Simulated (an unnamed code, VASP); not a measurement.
# Two plane-wave programs on Sr

Contents of INCAR:

```
SYSTEM = Sr
  PREC = Accurate
  ENCUT = 520
  EDIFF = 1E-6
  ISMEAR = -1
  SIGMA = 0.1
  LREAL = .FALSE.
  LASPH = .TRUE.
  NELM = 60
  ALGO = Normal
  ISIF = 2
  LWAVE = .FALSE.
  LCHARG = .TRUE.
  GGA = CA
  LELF = .TRUE.
  LVHAR = .TRUE.
  NBANDS = 28
```

KPOINTS

```
Automatic mesh
0
G
  10 10 3
  0 0 0
```

File POSCAR:

```
Sr
1.0
    4.2608334388      0.0000000000      0.0000000000
   -2.1304167194      3.6899899993      0.0000000000
    0.0000000000      0.0000000000     13.9374231890
Sr
4
Direct
    0.0000000000      0.0000000000      1.0000000000
    0.0000000000      0.0000000000      0.5000000000
    0.3333333333      0.6666666667      0.2500000000
    0.6666666667      0.3333333333      0.7500000000
```

Input for the unnamed code:

```yaml
crystal:
  lattice:
    - [4.2608334388, 0.0, 0.0]
    - [-2.1304167194, 3.6899899993, 0.0]
    - [0.0, 0.0, 13.937423189]
  atoms:
    - { symbol: Sr, position: [0.0, 0.0, 1.0] }
    - { symbol: Sr, position: [0.0, 0.0, 0.5] }
    - { symbol: Sr, position: [0.3333333333, 0.6666666667, 0.25] }
    - { symbol: Sr, position: [0.6666666667, 0.3333333333, 0.75] }
hamiltonian:
  xc: lda
  pseudopotentials:
    kind: paw
    paw:
      Sr: "pseudopotentials/Sr.paw"
basis:
  ecutwfc: 420
  fft_grid_basis: typed
kpoints:
  mp_grid: { grid: [10, 10, 3], shift: [0, 0, 0] }
magnetization:
  spin_polarized: false
scf:
  occupations: { method: fermi_dirac, width: 0.1 }
  lower_state_search: "off"
output:
  stress: true
```

Alike in both runs: task single point; functional LDA; k mesh 10 × 10 × 3; occupations fermi-dirac, width 0.1 eV; no spin polarisation.

|  | VASP | unnamed code |
| --- | --- | --- |
| version | VASP 6.6.1 | unnamed code |
| potentials or method | VASP PAW LDA potentials, release 64 (Sr_sv), cutoff 520 eV | plane waves (420 eV) with PAW, scalar-relativistic |
| valence electrons in the cell | 40 | 40 |

|  | VASP | unnamed code | unnamed code less VASP |
| --- | --- | --- | --- |
| pressure (GPa) | -1.3 | -1.3 | 0.00 |

LDA's correlation is that of Perdew and Zunger in VASP and of Perdew and Wang (1992) in the unnamed code.
